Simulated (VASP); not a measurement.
Ni2Te2O: single point with PBE

The system is Ni2Te2O.

```xyz
5
Lattice="-1.9472 1.9472 5.8352 1.9472 -1.9472 5.8352 1.9472 1.9472 -5.8352" Properties=species:S:1:pos:R:3 pbc="T T T"
Ni    0.0000    1.9472    0.0000
Ni    1.9472    0.0000    0.0000
Te    0.0000    0.0000    9.8261
Te    0.0000    0.0000    1.8443
O     0.0000    0.0000    5.8352
```

```yaml
Program: VASP 6.6.1
Task: single point
Functional: PBE
Potentials_or_basis: VASP PAW PBE potentials, release 64 (Ni, Te, O)
Cutoff: 520 eV
k_mesh: 12 × 12 × 12
Occupations: gaussian, width 0.1 eV
Spin: no spin polarisation
Dipole_correction: no
Further_INCAR_settings: ALGO = Normal; EDIFF = 1e-07; NBANDS = 27
```

```
Pressure               : 0.0 GPa
Largest force          : 0.028 eV/Å
Band gap on the k mesh : zero (band 19 reaches 7.72 eV, above the bottom of band 20 at 7.37 eV)
```

Forces on the atoms (eV/Å):
```
Ni   0.000  0.000  0.000
Ni   0.000  0.000  0.000
Te   0.000  0.000 -0.028
Te   0.000  0.000  0.028
O    0.000  0.000  0.000
```

Stress tensor (GPa, compression positive):
```
 0.10  0.00  0.00
 0.00  0.10  0.00
 0.00  0.00 -0.06
```

Levels at points of the mesh, in eV from the Fermi level:
| k point | band 16 | band 17 | band 18 | band 19 | band 20 | band 21 | band 22 | band 23 |
| --- | --- | --- | --- | --- | --- | --- | --- | --- |
| (0.00, 0.00, 0.00) | -0.87 | -0.28 | 0.10 | 0.10 | 0.21 | 0.21 | 0.46 | 3.90 |
| (0.50, 0.00, 0.00) | -0.97 | -0.81 | -0.47 | -0.10 | 0.45 | 1.11 | 1.24 | 4.32 |
| (0.50, 0.50, 0.00) | -1.31 | -0.91 | -0.66 | 0.00 | 0.36 | 1.11 | 1.85 | 4.27 |
| (0.50, 0.50, 0.50) | -1.39 | -1.39 | -1.39 | -0.87 | -0.02 | 2.06 | 2.06 | 3.59 |

Wall time 26 min on 1 thread of Oxide Virtual Turin-like Processor (shared host), peak memory 0.56 GiB.

Caveat: spin-orbit coupling is left out, which moves the levels of the heavy elements; the run has no spin polarisation; semilocal functionals often make such compounds metallic where correlation or magnetic order opens a gap, which also shifts bond lengths. With open d or f shells a metallic result of PBE can be an artefact of self-interaction; +U or a hybrid may open a gap.
